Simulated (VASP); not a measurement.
Write the native input for VASP 6.6.1 that does the following.

```yaml
Task: single point
Functional: LDA
Potentials_or_basis: VASP PAW LDA potentials, release 64 (Re, S)
Cutoff: 520 eV
k_mesh: 4 × 4 × 1
Occupations: gaussian, width 0.01 eV
Spin: no spin polarisation
Dipole_correction: no
Further_INCAR_settings: LREAL = Auto; ALGO = Normal; EDIFF = 1e-07; NBANDS = 94
```

The structure of ReS2 lies in POSCAR:

```
ReS2
1.0
    6.3355089393      0.0000000000      0.0000000000
    3.1112149501      5.6366336777      0.0000000000
    0.0000000000      0.0000000000     23.0000000000
Re S
8 16
Direct
    0.1217509518      0.2112687337      0.3653067994
    0.2450136531      0.5872257259      0.3694618331
    0.6948876457      0.1860222256      0.3668415341
    0.6718826780      0.6124710129      0.3679249952
    0.1217509518      0.2112687337      0.6305241907
    0.2450136531      0.5872257259      0.6346792244
    0.6948876457      0.1860222256      0.6320589254
    0.6718826780      0.6124710129      0.6331423865
    0.8663834063      0.8035865928      0.3158850369
    0.3307780708      0.8320972237      0.3087007631
    0.0360291291      0.9663328396      0.4260844165
    0.0008929480      0.5029257807      0.4351155771
    0.5003993430      0.9948860370      0.4188878189
    0.8301116125      0.3387288555      0.2918739789
    0.5366324604      0.4597124372      0.4429240769
    0.3658437923      0.2955096511      0.2996888219
    0.8663834063      0.8035865928      0.5811024282
    0.3307780708      0.8320972237      0.5739181545
    0.0360291291      0.9663328396      0.6913018078
    0.0008929480      0.5029257807      0.7003329684
    0.5003993430      0.9948860370      0.6841052102
    0.8301116125      0.3387288555      0.5570913702
    0.5366324604      0.4597124372      0.7081414682
    0.3658437923      0.2955096511      0.5649062132
```

These files were run (other wordings do the same):

INCAR

```
SYSTEM = ReS2
PREC = Accurate ; ENCUT = 520
EDIFF = 1E-7 ; ISMEAR = 0
SIGMA = 0.01 ; LREAL = Auto
LASPH = .True. ; NELM = 100
ALGO = Normal ; ISIF = 2
LWAVE = .False. ; LCHARG = .False.
GGA = CA ; NBANDS = 94
```

KPOINTS

```
Automatic mesh
0
Gamma
  4 4 1
  0 0 0
```

Potentials or basis: VASP PAW LDA potentials, release 64 (Re, S).

The run is started by

```bash
$ cat potpaw_LDA.64/Re/POTCAR potpaw_LDA.64/S/POTCAR > POTCAR
$ mpirun -np 1 vasp_std > vasp.out
```

Results of the run:

```yaml
Largest_force: 0.285 eV/Å
Band_gap_on_the_k_mesh: 1.32 eV
```

Caveat: spin-orbit coupling is left out, which moves the levels of the heavy elements.

It took 82 min on 1 thread of Intel(R) Xeon(R) Platinum 8375C CPU @ 2.90GHz (Ice Lake), on a shared host, peak memory 0.85 GiB.
